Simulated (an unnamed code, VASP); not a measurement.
# Two plane-wave programs on TiSi16

```xyz
17
Lattice="0.0000 5.4300 5.4300 5.4300 0.0000 5.4300 5.4300 5.4300 0.0000" Properties=species:S:1:pos:R:3 pbc="T T T"
Si   -0.0361   -0.0333    0.0308
Si    1.3009    1.3037    1.3776
Si    2.6780    2.6799    0.0677
Si    4.0544    4.0575    1.3698
Si    2.6682   -0.0089    2.7569
Si    4.0475    1.3037    4.1239
Si    5.3560    2.6811    2.7472
Si    6.7013    4.0759    4.1526
Si   -0.0119    2.6701    2.7575
Si    1.3009    4.0500    4.1239
Si    2.6785    5.3593    2.7479
Si    4.0739    6.7032    4.1540
Si    2.6687    2.6713    5.4365
Si    4.0640    4.0666    6.7913
Si    5.3808    5.3817    5.4773
Si    6.7023    6.7055    6.7825
Ti    8.0993    8.1009    8.1876
```

Alike in both runs: functional LDA; k mesh 2 × 2 × 2; occupations fermi-dirac, width 0.02 eV; no spin polarisation.

The unnamed code relaxed the structure, and its values are those at the end. VASP's run is a single point on that final structure, the one shown.

```csv
,VASP,unnamed code
version,VASP 6.6.1,unnamed code
potentials or method,"VASP PAW LDA potentials, release 64 (Si, Ti_sv), cutoff 520 eV","scalar-relativistic, plane waves, PAW"
valence electrons in the cell,76,76
```

|  | VASP | unnamed code | unnamed code less VASP |
| --- | --- | --- | --- |
| rms of the force components (eV/Å) | 0.013 | 0.012 | -0.0002 |

LDA's correlation is that of Perdew and Zunger in VASP and of Perdew and Wang (1992) in the unnamed code.

The k mesh is coarse, so the values compare programs but aren't converged.

Cost of the runs:

- unnamed code: 69 s of wall time on 1 thread of an Arm Neoverse V1, started by `dft run input.yaml --threads 1 --pin off --max-ram 3072MiB --backend cpu --events-out ev --progress --plain --runs-dir out`.

Each run was timed once on a host shared with other jobs, which can slow it. The unnamed code's time covers its whole relaxation, of 11 steps. The unnamed code was a development build. These times show the scale of the cost.
